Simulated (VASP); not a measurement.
MgF2:

```
Mg F
1.0
     0.00000    2.46134    2.46134
     2.40990    0.00000    2.46134
     2.40990    2.46134    0.00000
Mg F
1 2
Direct
  0.00000 0.00000 0.00000
  0.25000 0.25000 0.25000
  0.75000 0.75000 0.75000
```

This cell differs from its parent crystal: uniaxial x strain -2.1%.

Program: VASP 6.6.1. Alike in all runs: task single point; potentials or basis VASP PAW PBE potentials, release 64 (Mg, F); no spin polarisation; cell as given; cutoff (eV) 520.

Problem. Order these runs on this cell by their band gap on the k mesh, lowest first.
A. level r2SCAN; k mesh 10 × 10 × 10; smearing gaussian 0.01 eV
B. level HSE06; k mesh 6 × 6 × 6; smearing gaussian 0.01 eV; grid for exact exchange (PRECFOCK) Normal; share of exact exchange 0.25; screening parameter 0.2079 1/Å
C. level PBE; k mesh 10 × 10 × 10; smearing fermi-dirac 0.02 eV

Solution. C (6.48 eV), A (7.32 eV), B (8.67 eV).

A k mesh can miss the band edges.

Wall times with 3 atoms in the input: PBE single point, 60 s; r2SCAN single point, 4.3 min; HSE06 single point, 65 min. They ran on one MPI rank of Intel Xeon Platinum 8259CL (Skylake/Cascade Lake). This isn't a like-for-like benchmark. The hosts were shared, so the times are rough.
